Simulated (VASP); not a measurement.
La2O3: single point with PBEsol

La2O3:

```
La O
1.0
     6.24546    0.00000    0.00000
    -3.12273    5.40873    0.00000
     0.00000    0.00000    3.24250
La O
2 3
Direct
  0.33333 0.66667 0.50000
  0.66667 0.33333 0.50000
  0.49999 0.49999 0.00000
  0.00000 0.50001 0.00000
  0.50001 0.00000 0.00000
```

* Program: VASP 6.6.1
* Task: single point
* Functional: PBEsol
* Potentials or basis: VASP PAW PBE potentials, release 64 (La, O)
* Cutoff: 520 eV
* k mesh: 3 × 3 × 6
* Occupations: gaussian, width 0.01 eV
* Spin: no spin polarisation

| Property | Result |
| --- | --- |
| Pressure | 1.8 GPa |
| Band gap on the k mesh | 1.29 eV (least direct gap 1.90 eV) |

Levels at points of the mesh, in eV from the valence-band top:
| k point | band 16 | band 17 | band 18 | band 19 | band 20 | band 21 | band 22 | band 23 | band 24 | band 25 |
| --- | --- | --- | --- | --- | --- | --- | --- | --- | --- | --- |
| (0.00, 0.00, 0.00) | -2.21 | -1.16 | -1.16 | -0.94 | -0.61 | 1.29 | 3.39 | 3.95 | 3.95 | 4.90 |
| (0.00, 0.00, 0.50) | -1.64 | -1.43 | -1.43 | -0.53 | 0.00 | 4.36 | 4.37 | 4.37 | 4.37 | 4.45 |

It took 26 s on 1 thread of Intel(R) Xeon(R) 6975P-C (Granite Rapids), with other jobs on the host, peak memory 0.23 GiB.

Caveat: the PAW data sets were made with another functional, which shifts forces and pressure a little; spin-orbit coupling is left out, which moves the levels of the heavy elements. A k mesh can miss the band edges.
